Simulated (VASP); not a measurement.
# Nd4S (Im-3m) in VASP: further runs

Nd4S is run at these levels: PBE; tasks: relaxation of cell and atoms, single point.

Program: VASP 6.6.1. These are calculated values, not measurements. Logs are shortened: lines on timing, memory, paths and dates and some standing lists are left out, and cuts for length are marked.

**1. The cell of the first run**

The structure is cubic, space group Im-3m (No. 229). The conventional cell has a = 6.782 Å, b = 6.782 Å, c = 6.782 Å, α = 90.00°, β = 90.00°, γ = 90.00°. Within 3.9 Å of Nd (site symmetry -3m) lie 2 S at 2.94 Å and 6 Nd at 3.39 Å. Within 3.9 Å of S (site symmetry m-3m) lie 8 Nd at 2.94 Å.

The cell was generated, and may not be a known phase.

**2. Relaxation of cell and atoms, PBE**

The input, INCAR:

```
PREC = Accurate ; ENCUT = 500
EDIFF = 1E-7 ; ISMEAR = 0
SIGMA = 0.1 ; LREAL = F
LASPH = T ; NELM = 200
ALGO = Normal ; ISIF = 3
LWAVE = F ; LCHARG = F
GGA = PE ; IBRION = 2
NSW = 100 ; EDIFFG = -0.01
GGA_COMPAT = F ; NELMIN = 4
LMAXMIX = 6
```

The input, KPOINTS:

```
Automatic mesh
0
Gamma
  8 8 8
```

The input, POSCAR:

```
Nd4S
1.0
   -3.3909227337      3.3909227337      3.3909227337
    3.3909227337     -3.3909227337      3.3909227337
    3.3909227337      3.3909227337     -3.3909227337
Nd S
4 1
Direct
    0.5000000000      0.5000000000      0.5000000000
    0.5000000000      0.0000000000      0.0000000000
    0.0000000000      0.0000000000      0.5000000000
    0.0000000000      0.5000000000      0.0000000000
    0.0000000000      0.0000000000      0.0000000000
```

Potentials or basis: VASP PAW PBE potentials, release 64 (Nd_3, S), 4f in core.

Command:

```sh
$ cat potpaw_PBE.64/Nd_3/POTCAR potpaw_PBE.64/S/POTCAR > POTCAR
$ mpirun -np 1 vasp_std > vasp.out
```

OUTCAR:

```text
PREC = Accurate
   ENCUT = 500
   EDIFF = 1E-7
   ISMEAR = 0
   LREAL = F
   LASPH = T
   NELM = 200
   ISIF = 3
   GGA = PE
   IBRION = 2
   NSW = 100
   EDIFFG = -0.01
   NELMIN = 4

 ion  position               nearest neighbor table
   1  0.500  0.500  0.500-   5 2.94   5 2.94   4 3.39   2 3.39   2 3.39   4 3.39   3 3.39   3 3.39

   2  0.500  0.000  0.000-   5 2.94   5 2.94   4 3.39   1 3.39   1 3.39   3 3.39   3 3.39   4 3.39

   3  0.000  0.000  0.500-   5 2.94   5 2.94   4 3.39   1 3.39   2 3.39   4 3.39   2 3.39   1 3.39

   4  0.000  0.500  0.000-   5 2.94   5 2.94   3 3.39   1 3.39   2 3.39   3 3.39   1 3.39   2 3.39

   5  0.000  0.000  0.000-   1 2.94   2 2.94   3 2.94   4 2.94   3 2.94   4 2.94   2 2.94   1 2.94

  LATTYP: Found a body centered cubic cell.
 ALAT       =     6.7818454674

  Lattice vectors:

 A1 = (  -3.3909227337,   3.3909227337,   3.3909227337)
 A2 = (   3.3909227337,  -3.3909227337,   3.3909227337)
 A3 = (   3.3909227337,   3.3909227337,  -3.3909227337)

Analysis of symmetry for initial positions (statically):
=====================================================================
 Subroutine PRICEL returns:
 Original cell was already a primitive cell.

 Routine SETGRP: Setting up the symmetry group for a
 body centered cubic supercell.

 Subroutine GETGRP returns: Found 48 space group operations
 (whereof 48 operations were pure point group operations)
 out of a pool of 48 trial point group operations.

The static configuration has the point symmetry O_h .

Analysis of symmetry for dynamics (positions and initial velocities):
=====================================================================
 Subroutine PRICEL returns:
 Original cell was already a primitive cell.

 Routine SETGRP: Setting up the symmetry group for a
 body centered cubic supercell.

 Subroutine GETGRP returns: Found 48 space group operations
 (whereof 48 operations were pure point group operations)
 out of a pool of 48 trial point group operations.

The dynamic configuration has the point symmetry O_h .

 Subroutine INISYM returns: Found 48 space group operations
 (whereof 48 operations are pure point group operations),
 and found     1 'primitive' translations

----------------------------------------------------------------------------------------

                                     Primitive cell

  volume of cell :     155.9602

  direct lattice vectors                    reciprocal lattice vectors
    -3.390922734  3.390922734  3.390922734     0.000000000  0.147452490  0.147452490
     3.390922734 -3.390922734  3.390922734     0.147452490  0.000000000  0.147452490
     3.390922734  3.390922734 -3.390922734     0.147452490  0.147452490  0.000000000

  length of vectors
     5.873250459  5.873250459  5.873250459     0.208529311  0.208529311  0.208529311

  position of ions in fractional coordinates (direct lattice)
     0.500000000  0.500000000  0.500000000
     0.500000000  0.000000000  0.000000000
     0.000000000  0.000000000  0.500000000
     0.000000000  0.500000000  0.000000000
     0.000000000  0.000000000  0.000000000

  ion indices of the primitive-cell ions
   primitive index   ion index
                 1           1
                 2           2
                 3           3
                 4           4
                 5           5

----------------------------------------------------------------------------------------

 KPOINTS: Automatic mesh

Automatic generation of k-mesh.
 Grid dimensions read from file:
 generate k-points for:    8    8    8

 Generating k-lattice:

  Cartesian coordinates                     Fractional coordinates (reciprocal lattice)
     0.000000000  0.018431561  0.018431561     0.125000000  0.000000000  0.000000000
     0.018431561  0.000000000  0.018431561     0.000000000  0.125000000  0.000000000
     0.018431561  0.018431561  0.000000000     0.000000000  0.000000000  0.125000000

  Length of vectors
     0.026066164  0.026066164  0.026066164

  Shift w.r.t. Gamma in fractional coordinates (k-lattice)
     0.000000000  0.000000000  0.000000000

 Subroutine IBZKPT returns following result:
 ===========================================

 Found     29 irreducible k-points:

 Following reciprocal coordinates:
            Coordinates               Weight
  0.000000  0.000000  0.000000      1.000000
  0.125000  0.000000  0.000000     12.000000
  0.250000  0.000000  0.000000     12.000000
  0.375000  0.000000  0.000000     12.000000
  0.500000  0.000000  0.000000      6.000000
  0.125000  0.125000  0.000000     24.000000
[... 16 lines left out ...]
 -0.250000  0.250000  0.250000      6.000000
 -0.375000  0.375000  0.250000     24.000000
 [... further k-points ...]
   k-points           NKPTS =     29   k-points in BZ     NKDIM =     29   number of bands    NBANDS=     30
   number of dos      NEDOS =    301   number of ions     NIONS =      5
   total plane-waves  NPLWV = 110592
   dimension x,y,z NGX =    48 NGY =   48 NGZ =   48
   dimension x,y,z NGXF=    96 NGYF=   96 NGZF=   96
   ions per type =               4   1
   NGX,Y,Z   is equivalent  to a cutoff of  13.59, 13.59, 13.59 a.u.
   NGXF,Y,Z  is equivalent  to a cutoff of  27.17, 27.17, 27.17 a.u.
 SYSTEM =  unknown system
   PREC   = accura    normal or accurate (medium, high low for compatibility)
   ISTART =      0    job   : 0-new  1-cont  2-samecut
   ICHARG =      2    charge: 1-file 2-atom 10-const
   ISPIN  =      1    spin polarized calculation?
   LNONCOLLINEAR =      F non collinear calculations
   LSORBIT =      F    spin-orbit coupling
   LASPH  =      T    aspherical Exc in radial PAW
   ENCUT  =  500.0 eV  36.75 Ry    6.06 a.u.  10.71 10.71 10.71*2*pi/ulx,y,z
   NELM   =    200;   NELMIN=  4; NELMDL= -5     # of ELM steps
   EDIFF  = 0.1E-06   stopping-criterion for ELM
   LREAL  =      F    real-space projection
   EDIFFG = -.1E-01   stopping-criterion for IOM
   NSW    =    100    number of steps for IOM
   IBRION =      2    ionic relax: 0-MD 1-quasi-New 2-CG
   NFREE  =      1    steps in history (QN), initial steepest desc. (CG)
   ISIF   =      3    stress and relaxation
   ISYM   =      2    0-nonsym 1-usesym 2-fastsym
   POTIM  = 0.5000    time-step for ionic-motion
   TEBEG  =    0.0;   TEEND  =   0.0 temperature during run
   PSTRESS=    0.0 pullay stress
   NELECT =      50.0000    total number of electrons
   NUPDOWN=      -1.0000    fix difference up-down
   EMIN   =  10.00;   EMAX   =-10.00  energy-range for DOS
   EFERMI =   0.00;   METHOD = LEGACY
   ISMEAR =     0;   SIGMA  =   0.10  broadening in eV -4-tet -1-fermi 0-gaus
   EFERMI_NEDOS =   21; number of points for ismear=-14 and -15
   IALGO  =     38    algorithm
   IMIX   =      4    mixing-type and parameters
     AMIX     =   0.40;   BMIX     =  1.00
     AMIX_MAG =   1.60;   BMIX_MAG =  1.00
  volume/ion in A,a.u.               =      31.19       210.49
  Fermi-wavevector in a.u.,A,eV,Ry     =   1.120453  2.117349 17.080954  1.255415
  Thomas-Fermi vector in A             =   2.257099
   LORBIT       =      0    0 simple, 1 ext, 2 COOP (PROOUT), +10 PAW based schemes
   GGA     = PE    functional components
   LHFCALC =     F    Hartree Fock is set to
   AEXX    =    0.0000 exact exchange contribution
   IVDW    =     0    specifies the selected vdW correction
   LEPSILON=     F    determine dielectric tensor
   LRPA    =     F    only Hartree local field effects (RPA)
 conjugate gradient relaxation of ions
 non-spin polarized calculation
 Gauss-broadening in eV      SIGMA  =   0.10
  energy-cutoff  :      500.00
  volume of cell :      155.96
 maximum number of plane-waves:      4012
 NGX is ok and might be reduce to    48
   NGX = 21   NGY = 21   NGZ = 21

--------------------------------------- Ionic step        1  -------------------------------------------

 number of electron      50.0000000 magnetization

 Free energy of the ion-electron system (eV)
  ---------------------------------------------------
  ext. energy  EPLUGINS =         0.00000000
  ---------------------------------------------------
  free energy    TOTEN  =       -24.80841451 eV

  energy without entropy =      -24.76590490  energy(sigma->0) =      -24.78715970

------------------------ aborting loop because EDIFF is reached ----------------------------------------

  FORCE on cell =-STRESS in cart. coord.  units (eV):
  Direction    XX          YY          ZZ          XY          YZ          ZX
  --------------------------------------------------------------------------------------
  -------------------------------------------------------------------------------------
  Total        0.2837036      0.2837036      0.2837036      0.0000000      0.0000000      0.0000000
  in kB        2.9144849      2.9144849      2.9144849      0.0000000      0.0000000      0.0000000
  external PRESSURE =       2.9144849 kB  Pullay stress =       0.0000000 kB
[... 63 lines left out ...]
  energy  without entropy=      -24.7662308283  energy(sigma->0) =      -24.78774372

--------------------------------------- Ionic step        3  -------------------------------------------

 number of electron      50.0000000 magnetization

 Free energy of the ion-electron system (eV)
  ---------------------------------------------------
  ext. energy  EPLUGINS =         0.00000000
  ---------------------------------------------------
  free energy    TOTEN  =       -24.80932447 eV

  energy without entropy =      -24.76640720  energy(sigma->0) =      -24.78786583

 E-fermi :   3.9019     XC(G=0):  -9.6866

 val. band max:        3.9009988161   @ k =  -0.3750   0.5000   0.2500
 cond. band min:       3.9089938643   @ k =  -0.3750  -0.3750   0.1250
 fundamental gap:      0.0079950483
 Fermi energy:         3.9019031640

 k-point     1 :       0.0000    0.0000    0.0000
  band No.  band energies     occupation
      1     -34.2750      2.00000
      2     -34.0712      2.00000
      3     -34.0712      2.00000
      4     -34.0712      2.00000
      5     -15.9395      2.00000
      6     -15.9395      2.00000
[... 781 lines left out ...]
     29       4.6979      0.00000
     30       5.4845      0.00000

 [... further k-points ...]

------------------------ aborting loop because EDIFF is reached ----------------------------------------

  FORCE on cell =-STRESS in cart. coord.  units (eV):
  Direction    XX          YY          ZZ          XY          YZ          ZX
  --------------------------------------------------------------------------------------
  -------------------------------------------------------------------------------------
  Total       -0.0001553     -0.0001553     -0.0001553      0.0000000     -0.0000000      0.0000000
  in kB       -0.0015854     -0.0015854     -0.0015854      0.0000000     -0.0000000      0.0000000
  external PRESSURE =      -0.0015854 kB  Pullay stress =       0.0000000 kB
[... 20 lines left out ...]
  FREE ENERGIE OF THE ION-ELECTRON SYSTEM (eV)
  ---------------------------------------------------
  free  energy   TOTEN  =       -24.8093244724 eV

  energy  without entropy=      -24.7664071964  energy(sigma->0) =      -24.78786583

 reached required accuracy - stopping structural energy minimisation
```

Run time: 3.8 min. Hardware: 1 thread of Intel Xeon 6975P-C (Granite Rapids), shared host; peak memory 0.39 GiB.

What came out:

```yaml
Free_energy: -24.8093 eV
Relaxed_volume: 31.39 Å³/atom
Relaxed_cell: a = 5.886 Å, b = 5.886 Å, c = 5.886 Å, α = 109.47°, β = 109.47°, γ = 109.47°
Space_group_after_relaxing_to_0.1_Å: Im-3m (No. 229)
Energy_gained_by_relaxing: 0.2 meV/atom
Ionic_steps: 3
Pressure_after_relaxing: 0.0 GPa
Band_gap_on_the_k_mesh: zero (bands 25 and 26 overlap by 0.83 eV)
```

Step by step:
```
step  energy change (eV)  largest force (eV/Å)  pressure (GPa)  volume (Å³)
   1              0.0000                0.0000            0.29       155.96
   2             -0.0008                0.0000           -0.08       157.24
   3             -0.0009                0.0000            0.00       156.97
```

Final structure:
```cif
data_structure
_symmetry_space_group_name_H-M 'P 1'
_symmetry_Int_Tables_number 1
_cell_length_a 5.8859
_cell_length_b 5.8859
_cell_length_c 5.8859
_cell_angle_alpha 109.471
_cell_angle_beta 109.471
_cell_angle_gamma 109.471
_cell_volume 156.97
loop_
_atom_site_label
_atom_site_type_symbol
_atom_site_fract_x
_atom_site_fract_y
_atom_site_fract_z
_atom_site_occupancy
Nd1 Nd 0.50000 0.50000 0.50000 1
Nd2 Nd 0.50000 0.00000 0.00000 1
Nd3 Nd 0.00000 0.00000 0.50000 1
Nd4 Nd 0.00000 0.50000 0.00000 1
S1 S 0.00000 0.00000 0.00000 1
```

Caveat: spin-orbit coupling is left out, which moves the levels of the heavy elements; the 4f electrons are frozen in the core, so they carry no moment and show no levels; the run has no spin polarisation.

(Continued in part 2 of 2.)
